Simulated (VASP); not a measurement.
A run of VASP 6.6.1:

The input INCAR:

```
ALGO = Normal
EDIFF = 1E-6
ENCUT = 520
GGA = PE
ISIF = 2
ISMEAR = 1
LASPH = True
LCHARG = False
LREAL = False
LWAVE = False
NBANDS = 17
NELM = 80
PREC = Accurate
SIGMA = 0.001
```

The input KPOINTS:

```
k-points
0
Gamma
  6 6 6
```

The input POSCAR:

```
PbO
1.0
    3.1793716484      0.0000000000      0.0000000000
    0.0000000000      3.1793716484      0.0000000000
    0.0000000000      0.0000000000      3.1793716484
Pb O
1 1
Direct
    0.0000000000      0.0000000000      0.0000000000
    0.5000000000      0.5000000000      0.5000000000
```

Potentials or basis: VASP PAW PBE potentials, release 64 (Pb_d, O).

Command:

```bash
$ cat potpaw_PBE.64/Pb_d/POTCAR potpaw_PBE.64/O/POTCAR > POTCAR
$ mpirun -np 1 vasp_std > vasp.out
```

Hardware: 1 thread of Intel(R) Xeon(R) 6975P-C (Granite Rapids), on a shared host.

Task: Estimate the wall time of this run.

Result: Wall time 3.9 s on 1 thread of Intel(R) Xeon(R) 6975P-C (Granite Rapids), with other jobs on the host, peak memory 0.14 GiB. Counts: scf iterations 13, k points 20.
